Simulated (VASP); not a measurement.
# MoS2 in VASP: single point with r2SCAN+rVV10

Aim: the single point of MoS2 with r2SCAN+rVV10.

Program: VASP 6.6.1. These are calculated values, not measurements. Logs are shortened: lines on timing, memory, paths and dates and some standing lists are left out, and cuts for length are marked.

## (1) The cell of the first run

The cell holds a slab with vacuum, 3 atoms: a = 3.203 Å, b = 3.203 Å, c = 24.520 Å, α = 90.00°, β = 90.00°, γ = 120.00°.

## (2) Single point, r2SCAN+rVV10

Input file POSCAR:

```
MoS2
1.0
    3.2027505621      0.0000000000      0.0000000000
   -1.6013752810      2.7736633488      0.0000000000
    0.0000000000      0.0000000000     24.5200000000
S Mo
2 1
Direct
    0.6666666667      0.3333333333      0.3083889645
    0.6666666667      0.3333333333      0.4344764731
    0.3333333333      0.6666666667      0.3714216343
```

Input file INCAR.step1:

```
  ALGO = Normal
  DIPOL = 0.5 0.5 0.371
  EDIFF = 1E-5
  ENCUT = 440
  GGA = PE
  GGA_COMPAT = False
  IDIPOL = 3
  ISMEAR = 0
  LASPH = True
  LCHARG = False
  LDIPOL = True
  LREAL = False
  LWAVE = True
  NBANDS = 20
  NELM = 120
  NELMDL = -8
  PREC = Accurate
  SIGMA = 0.04
```

Input file INCAR.step2:

```
  ALGO = Normal
  BPARAM = 11.95
  CPARAM = 0.0093
  DIPOL = 0.5 0.5 0.371
  EDIFF = 1E-6
  ENCUT = 440
  GGA_COMPAT = False
  IDIPOL = 3
  ISIF = 2
  ISMEAR = 0
  ISTART = 1
  IVDW_NL = 2
  LASPH = True
  LCHARG = False
  LDIPOL = True
  LMIXTAU = True
  LREAL = False
  LUSE_VDW = True
  LWAVE = False
  METAGGA = R2SCAN
  NBANDS = 20
  NELM = 120
  PREC = Accurate
  SIGMA = 0.04
```

Input file KPOINTS:

```
k-points
0
Gamma
  12 12 1
```

Potentials or basis: VASP PAW PBE potentials, release 64 (S, Mo_sv).

Started as:

```
$ cat potpaw_PBE.64/S/POTCAR potpaw_PBE.64/Mo_sv/POTCAR > POTCAR
$ cp INCAR.step1 INCAR
$ mpirun -np 1 vasp_std > vasp.out
$ cp INCAR.step2 INCAR
$ mpirun -np 1 vasp_std > vasp.out
```

OUTCAR:

```text
BPARAM = 11.95
   EDIFF = 1E-6
   ENCUT = 440
   ISIF = 2
   ISMEAR = 0
   ISTART = 1
   IVDW_NL = 2
   LASPH = True
   LREAL = False
   METAGGA = R2SCAN
   NELM = 120
   PREC = Accurate

 ion  position               nearest neighbor table
   1  0.667  0.333  0.308-   3 2.41   3 2.41   3 2.41
   2  0.667  0.333  0.434-   3 2.41   3 2.41   3 2.41
   3  0.333  0.667  0.371-   1 2.41   1 2.41   1 2.41   2 2.41   2 2.41   2 2.41

  LATTYP: Found a hexagonal cell.
 ALAT       =     3.2027505621
 C/A-ratio  =     7.6559193495

  Lattice vectors:

 A1 = (   3.2027505621,   0.0000000000,   0.0000000000)
 A2 = (  -1.6013752810,   2.7736633488,   0.0000000000)
 A3 = (   0.0000000000,   0.0000000000,  24.5200000000)

Analysis of symmetry for initial positions (statically):
=====================================================================
 Subroutine PRICEL returns:
 Original cell was already a primitive cell.

 Routine SETGRP: Setting up the symmetry group for a
 hexagonal supercell.

 Subroutine GETGRP returns: Found  6 space group operations
 (whereof  6 operations were pure point group operations)
 out of a pool of 24 trial point group operations.

The static configuration has the point symmetry C_3v.

Analysis of symmetry for dynamics (positions and initial velocities):
=====================================================================
 Subroutine PRICEL returns:
 Original cell was already a primitive cell.

 Routine SETGRP: Setting up the symmetry group for a
 hexagonal supercell.

 Subroutine GETGRP returns: Found  6 space group operations
 (whereof  6 operations were pure point group operations)
 out of a pool of 24 trial point group operations.

The dynamic configuration has the point symmetry C_3v.

 Subroutine INISYM returns: Found  6 space group operations
 (whereof  6 operations are pure point group operations),
 and found     1 'primitive' translations

----------------------------------------------------------------------------------------

                                     Primitive cell

  volume of cell :     217.8198

  direct lattice vectors                    reciprocal lattice vectors
     3.202750562  0.000000000  0.000000000     0.312231621  0.180267010  0.000000000
    -1.601375281  2.773663349  0.000000000     0.000000000  0.360534021  0.000000000
     0.000000000  0.000000000 24.520000000     0.000000000  0.000000000  0.040783034

  length of vectors
     3.202750562  3.202750562 24.520000000     0.360534021  0.360534021  0.040783034

  position of ions in fractional coordinates (direct lattice)
     0.666666667  0.333333333  0.308388964
     0.666666667  0.333333333  0.434476473
     0.333333333  0.666666667  0.371421634

  ion indices of the primitive-cell ions
   primitive index   ion index
                 1           1
                 2           2
                 3           3

----------------------------------------------------------------------------------------

 KPOINTS: k-points

Automatic generation of k-mesh.
 Grid dimensions read from file:
 generate k-points for:   12   12    1

 Generating k-lattice:

  Cartesian coordinates                     Fractional coordinates (reciprocal lattice)
     0.026019302  0.015022251  0.000000000     0.083333333  0.000000000  0.000000000
     0.000000000  0.030044502  0.000000000     0.000000000  0.083333333  0.000000000
     0.000000000  0.000000000  0.040783034     0.000000000  0.000000000  1.000000000

  Length of vectors
     0.030044502  0.030044502  0.040783034

  Shift w.r.t. Gamma in fractional coordinates (k-lattice)
     0.000000000  0.000000000  0.000000000

 Subroutine IBZKPT returns following result:
 ===========================================

 Found     19 irreducible k-points:

 Following reciprocal coordinates:
            Coordinates               Weight
  0.000000  0.000000  0.000000      1.000000
  0.083333  0.000000  0.000000      6.000000
  0.166667 -0.000000  0.000000      6.000000
  0.250000 -0.000000  0.000000      6.000000
  0.333333 -0.000000  0.000000      6.000000
  0.416667  0.000000  0.000000      6.000000
[... 11 lines left out ...]
  0.333333  0.250000  0.000000     12.000000
  0.333333  0.333333  0.000000      2.000000
   k-points           NKPTS =     19   k-points in BZ     NKDIM =     19   number of bands    NBANDS=     20
   number of dos      NEDOS =    301   number of ions     NIONS =      3
   total plane-waves  NPLWV =  96768
   dimension x,y,z NGX =    24 NGY =   24 NGZ =  168
   dimension x,y,z NGXF=    48 NGYF=   48 NGZF=  336
   ions per type =               2   1
   NGX,Y,Z   is equivalent  to a cutoff of  12.46, 12.46, 11.39 a.u.
   NGXF,Y,Z  is equivalent  to a cutoff of  24.92, 24.92, 22.78 a.u.
 SYSTEM =  unknown system
   PREC   = accura    normal or accurate (medium, high low for compatibility)
   ISTART =      1    job   : 0-new  1-cont  2-samecut
   ICHARG =      0    charge: 1-file 2-atom 10-const
   ISPIN  =      1    spin polarized calculation?
   LNONCOLLINEAR =      F non collinear calculations
   LSORBIT =      F    spin-orbit coupling
   LASPH  =      T    aspherical Exc in radial PAW
   ENCUT  =  440.0 eV  32.34 Ry    5.69 a.u.   5.48  5.48 41.94*2*pi/ulx,y,z
   NELM   =    120;   NELMIN=  2; NELMDL=  0     # of ELM steps
   EDIFF  = 0.1E-05   stopping-criterion for ELM
   LREAL  =      F    real-space projection
[... 7 lines left out ...]
   TEBEG  =    0.0;   TEEND  =   0.0 temperature during run
   PSTRESS=    0.0 pullay stress
   NELECT =      26.0000    total number of electrons
   NUPDOWN=      -1.0000    fix difference up-down
   EMIN   =  10.00;   EMAX   =-10.00  energy-range for DOS
   EFERMI =   0.00;   METHOD = LEGACY
   ISMEAR =     0;   SIGMA  =   0.04  broadening in eV -4-tet -1-fermi 0-gaus
   EFERMI_NEDOS =   21; number of points for ismear=-14 and -15
   IALGO  =     38    algorithm
   IMIX   =      4    mixing-type and parameters
     AMIX     =   0.40;   BMIX     =  1.00
     AMIX_MAG =   1.60;   BMIX_MAG =  1.00
  volume/ion in A,a.u.               =      72.61       489.97
  Fermi-wavevector in a.u.,A,eV,Ry     =   0.806059  1.523231  8.840129  0.649731
  Thomas-Fermi vector in A             =   1.914420
   LORBIT       =      0    0 simple, 1 ext, 2 COOP (PROOUT), +10 PAW based schemes
   METAGGA = R2SCAN    functional components
   LHFCALC =     F    Hartree Fock is set to
   AEXX    =    0.0000 exact exchange contribution
   IVDW_NL    =     2    kernel type
   BPARAM     =11.9500
   IVDW    =     0    specifies the selected vdW correction
   LEPSILON=     F    determine dielectric tensor
   LRPA    =     F    only Hartree local field effects (RPA)
 non-spin polarized calculation
 Gauss-broadening in eV      SIGMA  =   0.04
  energy-cutoff  :      440.00
  volume of cell :      217.82
 maximum number of plane-waves:      4643
 NGX is ok and might be reduce to    24
   NGX = 11   NGY = 11   NGZ = 83

 number of electron      25.9999999 magnetization

 dipolmoment           0.000000      0.000000     -0.000017 electrons x Angstroem

 Free energy of the ion-electron system (eV)
  ---------------------------------------------------
  ext. energy  EPLUGINS =         0.00000000
  ---------------------------------------------------
  free energy    TOTEN  =       -44.34279253 eV

  energy without entropy =      -44.34279253  energy(sigma->0) =      -44.34279253

 E-fermi :  -2.5051     XC(G=0):  -3.1327

 val. band max:       -2.8966703994   @ k =   0.0000   0.0000   0.0000
 cond. band min:      -1.3515218732   @ k =   0.3333   0.3333   0.0000
 fundamental gap:      1.5451485262
 Fermi energy:        -2.5051029761

 k-point     1 :       0.0000    0.0000    0.0000
  band No.  band energies     occupation
      1     -65.8326      2.00000
      2     -39.2342      2.00000
      3     -39.0479      2.00000
      4     -39.0479      2.00000
      5     -17.7508      2.00000
      6     -16.3344      2.00000
[... 12 lines left out ...]
     19       3.1587      0.00000
     20       3.4521      0.00000

 k-point     2 :       0.0833    0.0000    0.0000
  band No.  band energies     occupation
      1     -65.8300      2.00000
      2     -39.2290      2.00000
      3     -39.0738      2.00000
      4     -39.0537      2.00000
      5     -17.6464      2.00000
      6     -16.2946      2.00000
[... 12 lines left out ...]
     19       3.2932      0.00000
     20       3.6414      0.00000

 k-point     3 :       0.1667   -0.0000    0.0000
  band No.  band energies     occupation
      1     -65.8230      2.00000
      2     -39.2148      2.00000
      3     -39.1440      2.00000
      4     -39.0697      2.00000
      5     -17.3503      2.00000
      6     -16.1817      2.00000
[... 12 lines left out ...]
     19       3.6891      0.00000
     20       4.0618      0.00000

 k-point     4 :       0.2500   -0.0000    0.0000
  band No.  band energies     occupation
      1     -65.8134      2.00000
      2     -39.2387      2.00000
      3     -39.1954      2.00000
      4     -39.0915      2.00000
      5     -16.9144      2.00000
      6     -16.0170      2.00000
[... 12 lines left out ...]
     19       4.3184      0.00000
     20       4.6983      0.00000

 k-point     5 :       0.3333   -0.0000    0.0000
  band No.  band energies     occupation
      1     -65.8038      2.00000
      2     -39.3322      2.00000
      3     -39.1759      2.00000
      4     -39.1131      2.00000
      5     -16.4295      2.00000
      6     -15.8376      2.00000
[... 12 lines left out ...]
     19       5.0512      0.00000
     20       5.3936      0.00000
[... 238 lines left out ...]
      6     -15.5702      2.00000
[... 12 lines left out ...]
     19       6.6320      0.00000
     20       6.7294      0.00000

 k-point    17 :       0.2500    0.2500    0.0000
  band No.  band energies     occupation
      1     -65.7942      2.00000
      2     -39.3552      2.00000
      3     -39.2063      2.00000
      4     -39.1563      2.00000
      5     -15.8970      2.00000
      6     -15.6171      2.00000
[... 12 lines left out ...]
     19       5.8498      0.00000
     20       6.2530      0.00000

 k-point    18 :       0.3333    0.2500    0.0000
  band No.  band energies     occupation
      1     -65.7907      2.00000
      2     -39.3600      2.00000
      3     -39.2437      2.00000
      4     -39.1492      2.00000
      5     -15.6835      2.00000
      6     -15.5278      2.00000
[... 12 lines left out ...]
     19       5.6797      0.00000
     20       6.8858      0.00000

 k-point    19 :       0.3333    0.3333    0.0000
  band No.  band energies     occupation
      1     -65.7894      2.00000
      2     -39.3326      2.00000
      3     -39.2868      2.00000
      4     -39.1466      2.00000
      5     -15.6065      2.00000
      6     -15.4902      2.00000
[... 12 lines left out ...]
     19       5.1437      0.00000
     20       7.1990      0.00000

------------------------ aborting loop because EDIFF is reached ----------------------------------------

 vacuum level on the upper side and lower side of the slab       (xc-potential included)         0.087         0.087

  FORCE on cell =-STRESS in cart. coord.  units (eV):
  Direction    XX          YY          ZZ          XY          YZ          ZX
  --------------------------------------------------------------------------------------
  -------------------------------------------------------------------------------------
  Total       -0.8899695     -0.8899695     -0.0021687     -0.0000000      0.0000000     -0.0000000
  in kB       -6.5461863     -6.5461863     -0.0159522     -0.0000000      0.0000000     -0.0000000
  external PRESSURE =      -4.3694416 kB  Pullay stress =       0.0000000 kB

 VOLUME and BASIS-vectors are now :
 -----------------------------------------------------------------------------
  energy-cutoff  :      440.00
  volume of cell :      217.82
      direct lattice vectors                 reciprocal lattice vectors
     3.202750562  0.000000000  0.000000000     0.312231621  0.180267010  0.000000000
    -1.601375281  2.773663349  0.000000000     0.000000000  0.360534021  0.000000000
     0.000000000  0.000000000 24.520000000     0.000000000  0.000000000  0.040783034

 POSITION                                       TOTAL-FORCE (eV/Angst)
 -----------------------------------------------------------------------------------
      1.60138      0.92455      7.56170        -0.000000     -0.000000     -0.021334
      1.60138      0.92455     10.65336         0.000000      0.000000      0.013595
     -0.00000      1.84911      9.10726         0.000000     -0.000000      0.007739
 -----------------------------------------------------------------------------------
    total drift:                               -0.000000     -0.000001     -0.000979

  FREE ENERGIE OF THE ION-ELECTRON SYSTEM (eV)
  ---------------------------------------------------
  free  energy   TOTEN  =       -44.3427925343 eV

  energy  without entropy=      -44.3427925343  energy(sigma->0) =      -44.34279253

 vacuum level on the upper side and lower side of the slab         3.261         3.261
```

Run time: 10 min. Hardware: 1 thread of Intel Xeon 8259CL, shared host; peak memory 0.67 GiB.

Results:

* Free energy: -44.3428 eV
* Largest force: 0.021 eV/Å
* Band gap on the k mesh: 1.55 eV (least direct gap 1.70 eV)

Forces in eV/Å, atoms in the order of the input:
```
S    0.000  0.000 -0.021
S    0.000  0.000  0.014
Mo   0.000  0.000  0.008
```

Caveat: the PAW data sets were made with another functional, which shifts forces and pressure a little.
